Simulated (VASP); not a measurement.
# SnP5 (F-43m) in VASP: further runs, part 2 of 2

VASP 6.6.1. The steps go on from the part before.

## Step 3: Relaxation of cell and atoms, PBE

This run uses another cell than the first one, of 18.15 Å³/atom.

Contents of INCAR:

```
  ALGO = Normal
  EDIFF = 1E-7
  EDIFFG = -0.01
  ENCUT = 500
  GGA = PE
  GGA_COMPAT = F
  IBRION = 2
  ISIF = 3
  ISMEAR = 0
  LASPH = T
  LCHARG = F
  LREAL = F
  LWAVE = F
  NELM = 120
  NELMIN = 4
  NSW = 100
  PREC = Accurate
  SIGMA = 0.1
```

Contents of KPOINTS:

```
k-points
0
Gamma
  8 8 8
```

Contents of POSCAR:

```
SnP5
1.0
    0.0000000000      3.7901521725      3.7901521725
    3.7901521725      0.0000000000      3.7901521725
    3.7901521725      3.7901521725      0.0000000000
Sn P
1 5
Direct
    0.0000000000      0.0000000000      0.0000000000
    0.8276255723      0.3907914759      0.3907914759
    0.7500000000      0.7500000000      0.7500000000
    0.3907914759      0.3907914759      0.8276255723
    0.3907914759      0.8276255723      0.3907914759
    0.3907914759      0.3907914759      0.3907914759
```

Potentials or basis: VASP PAW PBE potentials, release 64 (Sn_d, P).

Started as:

```
$ cat potpaw_PBE.64/Sn_d/POTCAR potpaw_PBE.64/P/POTCAR > POTCAR
$ mpirun -np 1 vasp_std > vasp.out
```

OUTCAR:

```text
EDIFF = 1E-7
   EDIFFG = -0.01
   ENCUT = 500
   GGA = PE
   IBRION = 2
   ISIF = 3
   ISMEAR = 0
   LASPH = T
   LREAL = F
   NELM = 120
   NELMIN = 4
   NSW = 100
   PREC = Accurate

 ion  position               nearest neighbor table
   1  0.000  0.000  0.000-   2 3.19   5 3.19   2 3.19   4 3.19   4 3.19   5 3.19   6 3.19   6 3.19
                             6 3.19   2 3.19   4 3.19   5 3.19   3 3.28   3 3.28   3 3.28   3 3.28
   2  0.828  0.391  0.391-   4 2.34   5 2.34   6 2.34   1 3.19   1 3.19   1 3.19
   3  0.750  0.750  0.750-   1 3.28   1 3.28   1 3.28   1 3.28
   4  0.391  0.391  0.828-   2 2.34   5 2.34   6 2.34   1 3.19   1 3.19   1 3.19
   5  0.391  0.828  0.391-   2 2.34   4 2.34   6 2.34   1 3.19   1 3.19   1 3.19
   6  0.391  0.391  0.391-   2 2.34   4 2.34   5 2.34   1 3.19   1 3.19   1 3.19

  LATTYP: Found a face centered cubic cell.
 ALAT       =     7.5803043450

  Lattice vectors:

 A1 = (   0.0000000000,   3.7901521725,   3.7901521725)
 A2 = (   3.7901521725,   0.0000000000,   3.7901521725)
 A3 = (   3.7901521725,   3.7901521725,   0.0000000000)

Analysis of symmetry for initial positions (statically):
=====================================================================
 Subroutine PRICEL returns:
 Original cell was already a primitive cell.

 Routine SETGRP: Setting up the symmetry group for a
 face centered cubic supercell.

 Subroutine GETGRP returns: Found 24 space group operations
 (whereof 24 operations were pure point group operations)
[... 181 lines left out ...]
  Total        0.4055973      0.4055973      0.4055973      0.0000000      0.0000000     -0.0000000
  in kB        5.9676821      5.9676821      5.9676821      0.0000000      0.0000000     -0.0000000
  external PRESSURE =       5.9676821 kB  Pullay stress =       0.0000000 kB
[... 267 lines left out ...]
--------------------------------------- Ionic step        8  -------------------------------------------

 number of electron      39.0000010 magnetization

 Free energy of the ion-electron system (eV)
  ---------------------------------------------------
  ext. energy  EPLUGINS =         0.00000000
  ---------------------------------------------------
  free energy    TOTEN  =       -27.02779488 eV

  energy without entropy =      -27.00077200  energy(sigma->0) =      -27.01428344

 E-fermi :   6.9995     XC(G=0): -10.2552

 val. band max:        6.9985224143   @ k =  -0.2500   0.3750   0.1250
 cond. band min:       7.0185031231   @ k =   0.5000   0.3750   0.1250
 fundamental gap:      0.0199807088
 Fermi energy:         6.9995188595

 k-point     1 :       0.0000    0.0000    0.0000
  band No.  band energies     occupation
      1     -14.9059      2.00000
      2     -14.9059      2.00000
      3     -14.9008      2.00000
      4     -14.9008      2.00000
      5     -14.9008      2.00000
      6      -8.8703      2.00000
[... 613 lines left out ...]
     22       8.3717      0.00000
     23       8.8472      0.00000

 [... further k-points ...]

------------------------ aborting loop because EDIFF is reached ----------------------------------------

  FORCE on cell =-STRESS in cart. coord.  units (eV):
  Direction    XX          YY          ZZ          XY          YZ          ZX
  --------------------------------------------------------------------------------------
  -------------------------------------------------------------------------------------
  Total       -0.0097593     -0.0097593     -0.0097593      0.0000000      0.0000000      0.0000000
  in kB       -0.1311961     -0.1311961     -0.1311961      0.0000000      0.0000000      0.0000000
  external PRESSURE =      -0.1311961 kB  Pullay stress =       0.0000000 kB
[... 21 lines left out ...]
  FREE ENERGIE OF THE ION-ELECTRON SYSTEM (eV)
  ---------------------------------------------------
  free  energy   TOTEN  =       -27.0277948764 eV

  energy  without entropy=      -27.0007719998  energy(sigma->0) =      -27.01428344

 reached required accuracy - stopping structural energy minimisation
```

It took 10 min on 1 thread of Oxide Virtual Turin-like, shared host; peak memory 0.24 GiB.

What came out:

```
Free energy                           : -27.0278 eV
Relaxed volume                        : 19.86 Å³/atom
Relaxed cell                          : a = 5.524 Å, b = 5.524 Å, c = 5.524 Å, α = 60.00°, β = 60.00°, γ = 60.00°
Space group after relaxing (to 0.1 Å) : F-43m (No. 216)
Energy gained by relaxing             : 20.1 meV/atom
Ionic steps                           : 8
Pressure after relaxing               : 0.0 GPa
Largest force after relaxing          : 0.007 eV/Å
Band gap on the k mesh                : zero (an odd number of electrons rules out a gap without spin polarisation)
```

Forces on the atoms (eV/Å):
```
Sn   0.000  0.000  0.000
P    0.004 -0.004 -0.004
P    0.000  0.000  0.000
P   -0.004 -0.004  0.004
P   -0.004  0.004 -0.004
P    0.004  0.004  0.004
```

The path:
| step | energy change (eV) | largest force (eV/Å) | pressure (GPa) | volume (Å³) |
| --- | --- | --- | --- | --- |
| 1 | 0.0000 | 0.5426 | 0.60 | 108.89 |
| 2 | -0.0499 | 0.2679 | 1.39 | 109.96 |
| 3 | -0.0724 | 0.1481 | 2.52 | 111.15 |
| 4 | -0.0995 | 0.0846 | 1.55 | 113.70 |
| 5 | -0.1166 | 0.0993 | -0.74 | 121.58 |
| 6 | -0.1205 | 0.0451 | -0.16 | 119.29 |
| 7 | -0.1205 | 0.0401 | -0.10 | 119.07 |
| 8 | -0.1207 | 0.0067 | -0.01 | 119.18 |

Final structure:
```
Sn P
1.0
     0.00000    3.90595    3.90595
     3.90595    0.00000    3.90595
     3.90595    3.90595    0.00000
Sn P
1 5
Direct
  0.00000 0.00000 0.00000
  0.80713 0.39762 0.39762
  0.75000 0.75000 0.75000
  0.39762 0.39762 0.80713
  0.39762 0.80713 0.39762
  0.39762 0.39762 0.39762
```

Caveat: spin-orbit coupling is left out, which moves the levels of the heavy elements; an odd number of electrons without spin polarisation forces a metal; a magnetic or distorted state may lie lower.
